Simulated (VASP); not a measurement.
# BeSe2 (P6/mmm) in VASP: notebook

BeSe2 is run at these levels: PBE; tasks: relaxation of cell and atoms, single point.

Everything below comes from runs of VASP 6.6.1. Logs are shortened: lines on timing, memory, paths and dates and some standing lists are left out, and cuts for length are marked.

### Step 1. The cell of the first run

Symmetry: P6/mmm, No. 191, hexagonal system. Conventional cell: a = 4.505 Å, b = 4.505 Å, c = 3.807 Å, α = 90.00°, β = 90.00°, γ = 120.00°. Within 4.2 Å of Be (site symmetry 6/mmm) lie 12 Se at 3.22 Å and 2 Be at 3.81 Å. Within 3.4 Å of Se (site symmetry -6m2) lie 3 Se at 2.60 Å and 6 Be at 3.22 Å.

The cell was generated, and may not be a known phase.

### Step 2. Relaxation of cell and atoms, PBE

INCAR

```
PREC = Accurate ; ENCUT = 600
EDIFF = 1E-7 ; ISMEAR = 0
SIGMA = 0.2 ; LREAL = False
LASPH = True ; NELM = 120
ALGO = Normal ; ISIF = 3
LWAVE = False ; LCHARG = False
GGA = PE ; IBRION = 2
NSW = 36 ; EDIFFG = -0.08
GGA_COMPAT = False ; NELMIN = 4
```

KPOINTS

```
regular mesh
0
Gamma
  5 5 5
```

POSCAR

```
BeSe2
1.0
    4.5048986800      0.0000000000      0.0000000000
   -2.2524493400      3.9013567000      0.0000000000
    0.0000000000      0.0000000000      3.8074072100
Be Se
1 2
Direct
    0.0000000000      0.0000000000      0.0000000000
    0.3333333300      0.6666666700      0.5000000000
    0.6666666700      0.3333333300      0.5000000000
```

Potentials or basis: VASP PAW PBE potentials, release 64 (Be, Se).

On the command line:

```
$ cat potpaw_PBE.64/Be/POTCAR potpaw_PBE.64/Se/POTCAR > POTCAR
$ mpirun -np 1 vasp_std > vasp.out
```

OUTCAR:

```text
PREC = Accurate
   ENCUT = 600
   EDIFF = 1E-7
   ISMEAR = 0
   LREAL = False
   LASPH = True
   NELM = 120
   ISIF = 3
   GGA = PE
   IBRION = 2
   NSW = 36
   EDIFFG = -0.08
   NELMIN = 4

 ion  position               nearest neighbor table
   1  0.000  0.000  0.000-
   2  0.333  0.667  0.500-   3 2.60   3 2.60   3 2.60
   3  0.667  0.333  0.500-   2 2.60   2 2.60   2 2.60

  LATTYP: Found a hexagonal cell.
 ALAT       =     4.5048986800
 C/A-ratio  =     0.8451704423

  Lattice vectors:

 A1 = (   4.5048986800,   0.0000000000,   0.0000000000)
 A2 = (  -2.2524493400,   3.9013567000,   0.0000000000)
 A3 = (   0.0000000000,   0.0000000000,   3.8074072100)

Analysis of symmetry for initial positions (statically):
=====================================================================
 Subroutine PRICEL returns:
 Original cell was already a primitive cell.

 Routine SETGRP: Setting up the symmetry group for a
 hexagonal supercell.

 Subroutine GETGRP returns: Found 24 space group operations
 (whereof 24 operations were pure point group operations)
 out of a pool of 24 trial point group operations.

The static configuration has the point symmetry D_6h.

Analysis of symmetry for dynamics (positions and initial velocities):
=====================================================================
 Subroutine PRICEL returns:
 Original cell was already a primitive cell.

 Routine SETGRP: Setting up the symmetry group for a
 hexagonal supercell.

 Subroutine GETGRP returns: Found 24 space group operations
 (whereof 24 operations were pure point group operations)
 out of a pool of 24 trial point group operations.

The dynamic configuration has the point symmetry D_6h.

 Subroutine INISYM returns: Found 24 space group operations
 (whereof 24 operations are pure point group operations),
 and found     1 'primitive' translations

----------------------------------------------------------------------------------------

                                     Primitive cell

  volume of cell :      66.9160

  direct lattice vectors                    reciprocal lattice vectors
     4.504898680  0.000000000  0.000000000     0.221980575  0.128160545  0.000000000
    -2.252449340  3.901356700  0.000000000     0.000000000  0.256321090  0.000000000
     0.000000000  0.000000000  3.807407210     0.000000000  0.000000000  0.262645928

  length of vectors
     4.504898680  4.504898681  3.807407210     0.256321090  0.256321090  0.262645928

  position of ions in fractional coordinates (direct lattice)
     0.000000000  0.000000000  0.000000000
     0.333333330  0.666666670  0.500000000
     0.666666670  0.333333330  0.500000000

  ion indices of the primitive-cell ions
   primitive index   ion index
                 1           1
                 2           2
                 3           3

----------------------------------------------------------------------------------------

 KPOINTS: regular mesh

Automatic generation of k-mesh.
 Grid dimensions read from file:
 generate k-points for:    5    5    5

 Generating k-lattice:

  Cartesian coordinates                     Fractional coordinates (reciprocal lattice)
     0.044396115  0.025632109  0.000000000     0.200000000  0.000000000  0.000000000
     0.000000000  0.051264218  0.000000000     0.000000000  0.200000000  0.000000000
     0.000000000  0.000000000  0.052529186     0.000000000  0.000000000  0.200000000

  Length of vectors
     0.051264218  0.051264218  0.052529186

  Shift w.r.t. Gamma in fractional coordinates (k-lattice)
     0.000000000  0.000000000  0.000000000

 Subroutine IBZKPT returns following result:
 ===========================================

 Found     15 irreducible k-points:

 Following reciprocal coordinates:
            Coordinates               Weight
  0.000000  0.000000  0.000000      1.000000
  0.200000 -0.000000  0.000000      6.000000
  0.400000 -0.000000  0.000000      6.000000
  0.200000  0.200000  0.000000      6.000000
  0.400000  0.200000  0.000000      6.000000
  0.000000  0.000000  0.200000      2.000000
  0.200000 -0.000000  0.200000     12.000000
  0.400000 -0.000000  0.200000     12.000000
  0.200000  0.200000  0.200000     12.000000
  0.400000  0.200000  0.200000     12.000000
  0.000000  0.000000  0.400000      2.000000
  0.200000 -0.000000  0.400000     12.000000
  0.400000 -0.000000  0.400000     12.000000
  0.200000  0.200000  0.400000     12.000000
  0.400000  0.200000  0.400000     12.000000
   k-points           NKPTS =     15   k-points in BZ     NKDIM =     15   number of bands    NBANDS=     11
   number of dos      NEDOS =    301   number of ions     NIONS =      3
   total plane-waves  NPLWV =  38880
   dimension x,y,z NGX =    36 NGY =   36 NGZ =   30
   dimension x,y,z NGXF=    72 NGYF=   72 NGZF=   60
   ions per type =               1   2
   NGX,Y,Z   is equivalent  to a cutoff of  13.29, 13.29, 13.10 a.u.
   NGXF,Y,Z  is equivalent  to a cutoff of  26.57, 26.57, 26.20 a.u.
 SYSTEM =  unknown system
   PREC   = accura    normal or accurate (medium, high low for compatibility)
   ISTART =      0    job   : 0-new  1-cont  2-samecut
   ICHARG =      2    charge: 1-file 2-atom 10-const
   ISPIN  =      1    spin polarized calculation?
   LNONCOLLINEAR =      F non collinear calculations
   LSORBIT =      F    spin-orbit coupling
   LASPH  =      T    aspherical Exc in radial PAW
   ENCUT  =  600.0 eV  44.10 Ry    6.64 a.u.   9.00  9.00  7.60*2*pi/ulx,y,z
   NELM   =    120;   NELMIN=  4; NELMDL= -5     # of ELM steps
   EDIFF  = 0.1E-06   stopping-criterion for ELM
   LREAL  =      F    real-space projection
   EDIFFG = -.8E-01   stopping-criterion for IOM
   NSW    =     36    number of steps for IOM
   IBRION =      2    ionic relax: 0-MD 1-quasi-New 2-CG
   NFREE  =      1    steps in history (QN), initial steepest desc. (CG)
   ISIF   =      3    stress and relaxation
   ISYM   =      2    0-nonsym 1-usesym 2-fastsym
   POTIM  = 0.5000    time-step for ionic-motion
   TEBEG  =    0.0;   TEEND  =   0.0 temperature during run
   PSTRESS=    0.0 pullay stress
   NELECT =      14.0000    total number of electrons
   NUPDOWN=      -1.0000    fix difference up-down
   EMIN   =  10.00;   EMAX   =-10.00  energy-range for DOS
   EFERMI =   0.00;   METHOD = LEGACY
   ISMEAR =     0;   SIGMA  =   0.20  broadening in eV -4-tet -1-fermi 0-gaus
   EFERMI_NEDOS =   21; number of points for ismear=-14 and -15
   IALGO  =     38    algorithm
   IMIX   =      4    mixing-type and parameters
     AMIX     =   0.40;   BMIX     =  1.00
     AMIX_MAG =   1.60;   BMIX_MAG =  1.00
  volume/ion in A,a.u.               =      22.31       150.52
  Fermi-wavevector in a.u.,A,eV,Ry     =   0.971868  1.836565 12.851089  0.944528
  Thomas-Fermi vector in A             =   2.102121
   LORBIT       =      0    0 simple, 1 ext, 2 COOP (PROOUT), +10 PAW based schemes
   GGA     = PE    functional components
   LHFCALC =     F    Hartree Fock is set to
   AEXX    =    0.0000 exact exchange contribution
   IVDW    =     0    specifies the selected vdW correction
   LEPSILON=     F    determine dielectric tensor
   LRPA    =     F    only Hartree local field effects (RPA)
 conjugate gradient relaxation of ions
 non-spin polarized calculation
 Gauss-broadening in eV      SIGMA  =   0.20
  energy-cutoff  :      600.00
  volume of cell :       66.92
 maximum number of plane-waves:      2249
 NGX is ok and might be reduce to    36
   NGX = 17   NGY = 17   NGZ = 15

--------------------------------------- Ionic step        1  -------------------------------------------

 number of electron      13.9999999 magnetization

 Free energy of the ion-electron system (eV)
  ---------------------------------------------------
  ext. energy  EPLUGINS =         0.00000000
  ---------------------------------------------------
  free energy    TOTEN  =        -7.60819106 eV

  energy without entropy =       -7.53073099  energy(sigma->0) =       -7.56946102

------------------------ aborting loop because EDIFF is reached ----------------------------------------

  FORCE on cell =-STRESS in cart. coord.  units (eV):
  Direction    XX          YY          ZZ          XY          YZ          ZX
  --------------------------------------------------------------------------------------
  -------------------------------------------------------------------------------------
  Total        0.4961960      0.4961960     -3.2105553     -0.0000000      0.0000000     -0.0000000
  in kB       11.8804748     11.8804748    -76.8706803     -0.0000000      0.0000000     -0.0000000
  external PRESSURE =     -17.7032436 kB  Pullay stress =       0.0000000 kB
[... 96 lines left out ...]
  energy  without entropy=       -7.9951161047  energy(sigma->0) =       -8.02164970

--------------------------------------- Ionic step        4  -------------------------------------------

 number of electron      13.9999998 magnetization

 E-fermi :   5.5888     XC(G=0): -10.1486

 val. band max:        5.5747667462   @ k =   0.2000   0.2000   0.0000
 cond. band min:       5.6233183426   @ k =   0.2000  -0.0000   0.4000
 fundamental gap:      0.0485515964
 Fermi energy:         5.5887817232

 k-point     1 :       0.0000    0.0000    0.0000
  band No.  band energies     occupation
      1     -10.8567      2.00000
      2      -6.6033      2.00000
      3      -0.1999      2.00000
      4      -0.1999      2.00000
      5       2.4842      2.00000
      6       2.4842      2.00000
      7       3.4580      2.00000
      8       6.2295      0.00001
      9       9.1880      0.00000
     10      11.8698      0.00000
     11      12.4333      0.00000
[... 265 lines left out ...]
  energy  without entropy=       -8.0451869943  energy(sigma->0) =       -8.06229330

--------------------------------------- Ionic step        6  -------------------------------------------

 number of electron      14.0000003 magnetization

 E-fermi :   5.1973     XC(G=0): -10.0144

 val. band max:        5.1806538013   @ k =   0.4000   0.2000   0.2000
 cond. band min:       5.3126069104   @ k =   0.2000  -0.0000   0.4000
 fundamental gap:      0.1319531091
 Fermi energy:         5.1973497870

 k-point     1 :       0.0000    0.0000    0.0000
  band No.  band energies     occupation
      1     -10.9255      2.00000
      2      -7.1311      2.00000
      3      -0.3557      2.00000
      4      -0.3557      2.00000
      5       2.1849      2.00000
      6       2.1849      2.00000
      7       2.9282      2.00000
      8       6.4025      0.00000
      9       9.0094      0.00000
     10      11.0961      0.00000
     11      12.6211      0.00000
[... 228 lines left out ...]
  energy  without entropy=       -8.0538200989  energy(sigma->0) =       -8.07824299

--------------------------------------- Ionic step        7  -------------------------------------------

 number of electron      14.0000002 magnetization

 Free energy of the ion-electron system (eV)
  ---------------------------------------------------
  ext. energy  EPLUGINS =         0.00000000
  ---------------------------------------------------
  free energy    TOTEN  =        -8.10706052 eV

  energy without entropy =       -8.05248475  energy(sigma->0) =       -8.07977264

 E-fermi :   5.0035     XC(G=0):  -9.9333

 val. band max:        4.9603597297   @ k =   0.2000   0.2000   0.0000
 cond. band min:       5.0140072085   @ k =   0.4000  -0.0000   0.0000
 fundamental gap:      0.0536474788
 Fermi energy:         5.0034563439

 k-point     1 :       0.0000    0.0000    0.0000
  band No.  band energies     occupation
      1     -10.9802      2.00000
      2      -7.1908      2.00000
      3      -0.4390      2.00000
      4      -0.4390      2.00000
      5       2.1170      2.00000
      6       2.1170      2.00000
      7       2.8170      2.00000
      8       5.8355      0.00000
      9       8.4602      0.00000
     10      10.8900      0.00000
     11      12.0965      0.00000
[... 224 lines left out ...]
  FREE ENERGIE OF THE ION-ELECTRON SYSTEM (eV)
  ---------------------------------------------------
  free  energy   TOTEN  =        -8.1070605166 eV

  energy  without entropy=       -8.0524847539  energy(sigma->0) =       -8.07977264

 reached required accuracy - stopping structural energy minimisation
```

Run time: 1.8 min. Hardware: 1 thread of Intel Xeon (Emerald Rapids), shared host; peak memory 0.2 GiB.

Results:

```yaml
Free_energy: -8.1071 eV
Relaxed_volume: 19.00 Å³/atom
Relaxed_cell: a = 4.782 Å, b = 4.782 Å, c = 2.879 Å, α = 90.00°, β = 90.00°, γ = 120.00°
Space_group_after_relaxing_to_0.1_Å: P6/mmm (No. 191)
Energy_gained_by_relaxing: 166.3 meV/atom
Ionic_steps: 7
Pressure_after_relaxing: -0.4 GPa
Band_gap_on_the_k_mesh: zero (bands 7 and 8 overlap by 2.73 eV)
```

The path:
```csv
step,energy change (eV),largest force (eV/Å),pressure (GPa),volume (Å³)
1,0.0000,0.0000,-1.77,66.92
2,-0.1729,0.0000,-2.16,64.48
3,-0.4400,0.0000,1.03,56.54
4,-0.4715,0.0000,3.22,54.12
5,-0.4712,0.0000,-0.83,57.71
6,-0.4945,0.0000,0.96,55.87
7,-0.4989,0.0000,-0.37,57.01
```

Final structure:
```xyz
3
Lattice="4.7822 0.0000 0.0000 -2.3911 4.1415 0.0000 0.0000 0.0000 2.8786" Properties=species:S:1:pos:R:3 pbc="T T T"
Be    0.0000    0.0000    0.0000
Se    0.0000    2.7610    1.4393
Se    2.3911    1.3805    1.4393
```

Levels at points of the mesh, in eV from the Fermi level:
```tsv
k point	band 5	band 6	band 7	band 8	band 9	band 10
(0.00, 0.00, 0.00)	-2.89	-2.89	-2.19	0.83	3.46	5.89
```

Caveat: a cell axis changed by over 15 % at a fixed basis, so the end point is rough.

(Continued in part 2 of 2.)

The gap in the log of VASP goes by the Fermi energy; the results here count the filled bands.